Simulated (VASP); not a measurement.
Wanted: the native input for a VASP 6.6.1 run.

* Task: single point
* Functional: PBE
* Potentials or basis: VASP PAW PBE potentials, release 64 (Sb_d_GW, Al, Bi_d)
* Cutoff: 500 eV
* k mesh: 6 × 6 × 6
* Occupations: fermi-dirac, width 0.02 eV
* Spin: no spin polarisation
* Dipole correction: no
* Further INCAR settings: ALGO = Normal; EDIFF = 1e-06; NBANDS = 46

The structure of Al4Bi3Sb lies in POSCAR:

```
Al4Bi3Sb
1.0
   -3.1241609100      3.1241609100      6.2487023712
    3.1241609100     -3.1241609100      6.2487023712
    3.1241609100      3.1241609100     -6.2487023712
Sb Al Bi
1 4 3
Direct
    0.0000000000      0.0000000000      0.0000000000
    0.6317305907      0.6317305907      0.5099082458
    0.8781776550      0.3682694093      0.0000000000
    0.1218223450      0.1218223450      0.4900917542
    0.3682694093      0.8781776550      0.0000000000
    0.2500000000      0.7500000000      0.5000000000
    0.5000000000      0.5000000000      0.0000000000
    0.7500000000      0.2500000000      0.5000000000
```

One way to write it, as run:

INCAR

```
SYSTEM = Al4Bi3Sb
ALGO = Normal
EDIFF = 1E-6
ENCUT = 500
GGA = PE
GGA_COMPAT = .False.
ISIF = 2
ISMEAR = -1
LASPH = .True.
LCHARG = .False.
LREAL = .False.
LWAVE = .False.
NBANDS = 46
NELM = 120
PREC = Accurate
SIGMA = 0.02
```

KPOINTS

```
k-points
0
Gamma
  6 6 6
  0 0 0
```

Potentials or basis: VASP PAW PBE potentials, release 64 (Sb_d_GW, Al, Bi_d).

Run with:

```bash
$ cat potpaw_PBE.64/Sb_d_GW/POTCAR potpaw_PBE.64/Al/POTCAR potpaw_PBE.64/Bi_d/POTCAR > POTCAR
$ mpirun -np 1 vasp_std > vasp.out
```

Results of the run:

```json
{"Pressure": "2.9 GPa", "Largest force": "0.013 eV/Å", "Band gap on the k mesh": "0.30 eV"}
```

Caveat: spin-orbit coupling is left out, which moves the levels of the heavy elements.

It took 8.2 min on 1 thread of Intel(R) Xeon(R) Platinum 8488C (Sapphire Rapids) (shared host), peak memory 0.62 GiB.
